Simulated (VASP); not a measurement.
Here is a VASP 6.6.1 calculation.

File INCAR:

```
SYSTEM = KNaICl
PREC = Accurate ; ENCUT = 500
EDIFF = 1E-6 ; ISMEAR = 0
SIGMA = 0.05 ; LREAL = .False.
LASPH = .True. ; NELM = 120
ALGO = Normal ; ISIF = 2
LWAVE = .False. ; LCHARG = .False.
GGA = CA ; NBANDS = 23
GGA_COMPAT = .False.
```

Contents of KPOINTS:

```
regular mesh
0
Gamma
  6 6 4
  0 0 0
```

File POSCAR:

```
KNaICl
1.0
    4.0513154694      0.0000000000      0.0000000000
    0.0000000000      4.0513154694      0.0000000000
    0.0000000000      0.0000000000      6.6032390835
K Na I Cl
1 1 1 1
Direct
    0.5000000000      0.5000000000      0.5000000000
    0.0000000000      0.0000000000      0.0000000000
    0.5000000000      0.5000000000      0.0000000000
    0.0000000000      0.0000000000      0.5000000000
```

Potentials or basis: VASP PAW LDA potentials, release 64 (K_sv, Na_pv, I, Cl).

Run with:

```console
$ cat potpaw_LDA.64/K_sv/POTCAR potpaw_LDA.64/Na_pv/POTCAR potpaw_LDA.64/I/POTCAR potpaw_LDA.64/Cl/POTCAR > POTCAR
$ mpirun -np 1 vasp_std > vasp.out
```

(1) What does it give for the band gap on the k mesh?

(2) Estimate the pressure.

## Answers

(1) 4.30 eV (least direct gap 4.38 eV).

(2) 4.2 GPa.

Caveat: the stress differs along the axes, from 0 to 6 GPa; spin-orbit coupling is left out, which moves the levels of the heavy elements.

Run time: the LDA single point behind this (4 atoms in its input) took 80 s of wall time on one MPI rank of Intel Xeon (Emerald Rapids). The host was shared with other jobs.
